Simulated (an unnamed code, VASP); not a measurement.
# One calculation of LiCaF3, two programs

```
Li Ca F
1.0
     5.40150    0.00000    0.00000
     0.00000    5.40150    0.00000
     0.00000    0.00000    3.80454
Li Ca F
2 2 6
Direct
  0.50000 0.50000 0.00000
  0.00000 0.00000 0.00000
  0.00000 0.50000 0.50000
  0.50000 0.00000 0.50000
  0.82263 0.32263 0.00000
  0.67737 0.82263 0.00000
  0.50000 0.50000 0.50000
  0.17737 0.67737 0.00000
  0.32263 0.17737 0.00000
  0.00000 0.00000 0.50000
```

Alike in both runs: functional PBE; k mesh 4 × 4 × 4; occupations gaussian, width 0.1 eV; no spin polarisation.

The unnamed code relaxed the structure, and its values are those at the end. VASP's run is a single point on that final structure, the one shown.

|  | VASP | unnamed code |
| --- | --- | --- |
| version | VASP 6.6.1 | unnamed code |
| potentials or method | VASP PAW PBE potentials, release 64 (Li_sv, Ca_sv, F) | scalar-relativistic, plane waves, PAW |
| plane-wave cutoff (eV) | 520 | 420 |
| valence electrons in the cell | 68 | 68 |

The unnamed code gave:

- gap on the k mesh at the Fermi level (eV): 6.78
- least direct gap on the mesh (eV): 6.78
- rms of the force components (eV/Å): 0.003

Task: Which values does VASP return?

Result: gap on the k mesh at the Fermi level (eV): 6.76; least direct gap on the mesh (eV): 6.76; rms of the force components (eV/Å): 0.010.

Noted on VASP's run: the cutoff is under 1.25 times that of the potentials, so the pressure is a little rough.

Run times:

|  | unnamed code | VASP |
| --- | --- | --- |
| wall time | 76 s | not given |
| run on | 1 thread | 1 core |
| processor | Intel Xeon at 2.5 GHz (Skylake/Cascade Lake) | virtual AMD Turin |
| launch command | `dft run input.yaml --threads 1 --pin off --max-ram 2560MiB --backend cpu --events-out ev --progress --plain --runs-dir out` | `mpirun -np 1 vasp_std > vasp.out` |

Each time is that of a single run on a host shared with other jobs, which can slow it. The unnamed code's time covers its whole relaxation, of 6 steps. The unnamed code was a development build.
